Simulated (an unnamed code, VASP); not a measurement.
## One calculation of SbP, two programs

```xyz
2
Lattice="0.0000 2.5298 2.5298 2.5298 0.0000 2.5298 2.5298 2.5298 0.0000" Properties=species:S:1:pos:R:3 pbc="T T T"
Sb    0.0000    0.0000    0.0000
P     2.5298    2.5298    2.5298
```

Alike in both runs: task relaxation of cell and atoms; functional PBE; k mesh 11 × 11 × 11; occupations fermi-dirac, width 0.05 eV; no spin polarisation.

|  | VASP | unnamed code |
| --- | --- | --- |
| version | VASP 6.6.1 | unnamed code |
| potentials or method | VASP PAW PBE potentials, release 64 (Sb, P) | PAW with the unnamed code's default frozen-core files, scalar-relativistic |
| plane-wave cutoff (eV) | 600 | 420 |
| valence electrons in the cell | 10 | 20 |

```csv
,VASP,unnamed code,unnamed code less VASP
relaxed volume (Å³/atom),22.34,22.37,+0.032
relaxed cell length with the largest relative difference (Å),3.983,3.985,+0.0019
```

VASP's potentials hold 10 valence electrons a cell and the unnamed code's 20, so a difference there can come from the potentials and not from the codes.

Neither program's run includes spin-orbit coupling. Noted on VASP's run: the volume moved by over 15 %.
